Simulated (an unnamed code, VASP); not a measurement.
## BiPt: VASP beside the unnamed code

The input INCAR:

```
ALGO     = Normal         # electronic algorithm
EDIFF    = 1E-6           # SCF threshold, eV
EDIFFG   = -0.005         # ionic threshold
ENCUT    = 600            # plane-wave cutoff, eV
GGA      = CA             # functional
IBRION   = 2              # ionic algorithm
ISIF     = 3              # what is computed and relaxed
ISMEAR   = 0              # smearing method
LASPH    = True           # aspherical terms in the spheres
LCHARG   = False          # write CHGCAR
LREAL    = False          # projectors in reciprocal space
LWAVE    = False          # write WAVECAR
NELM     = 100            # most SCF steps
NSW      = 100            # ionic steps
PREC     = Accurate       # precision mode
SIGMA    = 0.1            # smearing width, eV
```

The input KPOINTS:

```
k-points
0
Gamma
  12 12 8
```

The input POSCAR:

```
BiPt
1.0
    4.3150001657      0.0000000000      0.0000000000
   -2.1575000829      3.7368997608      0.0000000000
    0.0000000000      0.0000000000      5.4900000000
Bi Pt
2 2
Direct
    0.3333333333      0.6666666667      0.2500000000
    0.6666666667      0.3333333333      0.7500000000
    0.0000000000      0.0000000000      0.0000000000
    0.0000000000      0.0000000000      0.5000000000
```

Input for the unnamed code:

```yaml
crystal:
  lattice:
    - [4.3150001657, 0.0, 0.0]
    - [-2.1575000829, 3.7368997608, 0.0]
    - [0.0, 0.0, 5.49]
  atoms:
    - { symbol: Bi, position: [0.3333333333, 0.6666666667, 0.25] }
    - { symbol: Bi, position: [0.6666666667, 0.3333333333, 0.75] }
    - { symbol: Pt, position: [0.0, 0.0, 0.0] }
    - { symbol: Pt, position: [0.0, 0.0, 0.5] }
basis:
  ecutwfc: 420
kpoints:
  mp_grid: { grid: [12, 12, 8] }
hamiltonian:
  xc: lda
scf:
  occupations: { method: gaussian, width: 0.1 }
output:
  forces: true
  stress: true
  eigenvalues: true
relax:
  adjacent_minimum: "off"
  f_tol: 0.005
  max_steps: 80
  cell: { stress_tol: 0.05 }
```

Alike in both runs: task relaxation of cell and atoms; functional LDA; k mesh 12 × 12 × 8; occupations gaussian, width 0.1 eV; no spin polarisation.

|  | VASP | unnamed code |
| --- | --- | --- |
| version | VASP 6.6.1 | unnamed code |
| potentials or method | VASP PAW LDA potentials, release 64 (Bi_d, Pt) | scalar-relativistic, plane waves, PAW |
| plane-wave cutoff (eV) | 600 | 420 |
| valence electrons in the cell | 50 | 66 |

```csv
,VASP,unnamed code,unnamed code less VASP
"gap on the k mesh at the Fermi level, each at its own relaxed structure (eV)",none,none,-
relaxed volume (Å³/atom),22.18,22.11,-0.069
relaxed length of the cell vector where the two differ most in proportion (Å),5.461,5.453,-0.0079
```

LDA's correlation is that of Perdew and Zunger in VASP and of Perdew and Wang (1992) in the unnamed code. A gap of «none» marks a metal or a gap that the smearing closes. VASP's potentials hold 50 valence electrons a cell and the unnamed code's 66, so a difference there can come from the potentials and not from the codes.

Spin-orbit coupling is off throughout.
